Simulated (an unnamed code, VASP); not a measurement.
**Zr2H3: VASP beside the unnamed code**

File INCAR:

```
SYSTEM = Zr2H3
PREC = Accurate
ENCUT = 600
EDIFF = 1E-7
ISMEAR = 0
SIGMA = 0.1
LREAL = .FALSE.
LASPH = .TRUE.
NELM = 80
ALGO = Normal
ISIF = 3
LWAVE = .FALSE.
LCHARG = .FALSE.
GGA = PE
IBRION = 2
NSW = 90
EDIFFG = -0.04
```

KPOINTS

```
Automatic mesh
0
G
  6 6 4
  0 0 0
```

File POSCAR:

```
Zr2H3
1.0
    4.0392758700      0.0000000000      0.0000000000
   -2.0196379300      3.4981155100      0.0000000000
    0.0000000000      0.0000000000      4.4816188300
Zr H
2 3
Direct
    0.3333333300      0.6666666700      0.0000000000
    0.6666666700      0.3333333300      0.0000000000
    0.3333333300      0.6666666700      0.5000000000
    0.6666666700      0.3333333300      0.5000000000
    0.0000000000      0.0000000000      0.5000000000
```

Input for the unnamed code:

```yaml
crystal:
  lattice:
    - [4.03927587, 0.0, 0.0]
    - [-2.01963793, 3.49811551, 0.0]
    - [0.0, 0.0, 4.48161883]
  atoms:
    - { symbol: Zr, position: [0.33333333, 0.66666667, 0.0] }
    - { symbol: Zr, position: [0.66666667, 0.33333333, 0.0] }
    - { symbol: H, position: [0.33333333, 0.66666667, 0.5] }
    - { symbol: H, position: [0.66666667, 0.33333333, 0.5] }
    - { symbol: H, position: [0.0, 0.0, 0.5] }
basis:
  ecutwfc: 420
kpoints:
  mp_grid: { grid: [6, 6, 4] }
hamiltonian:
  xc: pbe
scf:
  occupations: { method: gaussian, width: 0.1 }
  lower_state_search: "off"
output:
  forces: true
  stress: true
  eigenvalues: true
relax:
  adjacent_minimum: "off"
  f_tol: 0.04
  max_steps: 70
  cell: { stress_tol: 0.4 }
```

Alike in both runs: task relaxation of cell and atoms; functional PBE; k mesh 6 × 6 × 4; occupations gaussian, width 0.1 eV; no spin polarisation.

```csv
,VASP,unnamed code
version,VASP 6.6.1,unnamed code
potentials or method,"VASP PAW PBE potentials, release 64 (Zr_sv, H), cutoff 600 eV","scalar-relativistic, plane waves, PAW"
valence electrons in the cell,27,27
```

VASP gave:

- gap on the k mesh at the Fermi level, each at its own relaxed structure (eV): none
- relaxed volume (Å³/atom): 16.63
- relaxed cell length with the largest relative difference (Å): 5.039

Problem. Estimate the unnamed code's values.

Solution. gap on the k mesh at the Fermi level, each at its own relaxed structure (eV): none; relaxed volume (Å³/atom): 16.70; relaxed cell length with the largest relative difference (Å): 5.052.

A gap of «none» marks a metal or a gap that the smearing closes.

Noted on VASP's run: the volume moved by over 15 %.

How long it took:

|  | VASP | unnamed code |
| --- | --- | --- |
| wall time | not given | 13 s |
| run on | 1 core | 1 thread |
| processor | Intel Xeon Platinum 8488C (Sapphire Rapids) | Intel Xeon Platinum 8488C (Sapphire Rapids) |
| launch command | `mpirun -np 1 vasp_std > vasp.out` | `dft run input.yaml --threads 1 --pin off --max-ram 2560MiB --backend cpu --events-out ev --progress --plain --runs-dir out` |

Each time is that of a single run on a host shared with other jobs, which can slow it. The unnamed code's time covers its whole relaxation, of 11 steps. The unnamed code was a development build. These times show the scale of the cost.
